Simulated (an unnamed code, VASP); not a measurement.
One calculation of Sb, two programs

The input INCAR:

```
ALGO = Normal
EDIFF = 1E-6
ENCUT = 520
GGA = CA
ISIF = 2
ISMEAR = 0
LASPH = True
LCHARG = False
LREAL = False
LWAVE = False
NBANDS = 12
NELM = 60
PREC = Accurate
SIGMA = 0.6
```

The input KPOINTS:

```
k-points
0
Gamma
  9 9 9
```

File POSCAR:

```
Sb
1.0
    2.1456002536      1.2387628840      3.6587425366
   -2.1456002536      1.2387628840      3.6587425366
    0.0000000000     -2.4775257680      3.6587425366
Sb
2
Direct
    0.2359371474      0.2359371474      0.2359371474
    0.7640628526      0.7640628526      0.7640628526
```

Input for the unnamed code:

```yaml
crystal:
  lattice:
    - [2.1456002536, 1.238762884, 3.6587425366]
    - [-2.1456002536, 1.238762884, 3.6587425366]
    - [0.0, -2.477525768, 3.6587425366]
  atoms:
    - { symbol: Sb, position: [0.2359371474, 0.2359371474, 0.2359371474] }
    - { symbol: Sb, position: [0.7640628526, 0.7640628526, 0.7640628526] }
hamiltonian:
  xc: lda
  pseudopotentials:
    kind: paw
    paw:
      Sb: "pseudopotentials/Sb.paw"
basis:
  ecutwfc: 420
  fft_grid_basis: typed
kpoints:
  mp_grid: { grid: [9, 9, 9], shift: [0, 0, 0] }
magnetization:
  spin_polarized: false
scf:
  occupations: { method: gaussian, width: 0.6 }
  lower_state_search: "off"
output:
  stress: true
```

Alike in both runs: task single point; functional LDA; k mesh 9 × 9 × 9; occupations gaussian, width 0.6 eV; no spin polarisation.

|  | VASP | unnamed code |
| --- | --- | --- |
| version | VASP 6.6.1 | unnamed code |
| potentials or method | VASP PAW LDA potentials, release 64 (Sb), cutoff 520 eV | plane waves (420 eV) with PAW, scalar-relativistic |
| valence electrons in the cell | 10 | 30 |

|  | VASP | unnamed code | unnamed code less VASP |
| --- | --- | --- | --- |
| pressure (GPa) | 0.3 | 0.0 | -0.29 |
| traceless stress, the component that is largest in VASP (GPa) | -0.01 | 0.05 | +0.058 |

LDA's correlation is that of Perdew and Zunger in VASP and of Perdew and Wang (1992) in the unnamed code. VASP's potentials hold 10 valence electrons a cell and the unnamed code's 30, so a difference there can come from the potentials and not from the codes.

Spin-orbit coupling is off throughout.

Cost of the runs:

|  | unnamed code | VASP |
| --- | --- | --- |
| wall time | 4.1 s | not given |
| run on | 2 threads | 1 core |
| processor | Intel Xeon Platinum 8259CL (Skylake/Cascade Lake) | Intel Xeon 6975P-C (Granite Rapids) |
| launch command | `dft run input.yaml --threads 2 --pin off --max-ram 5120MiB --backend cpu --events-out ev --progress --plain --runs-dir out` | `mpirun -np 1 vasp_std > vasp.out` |

Each run was timed once on a shared host, so it is rough. A run may also have computed things that aren't shown. The unnamed code was a development build.
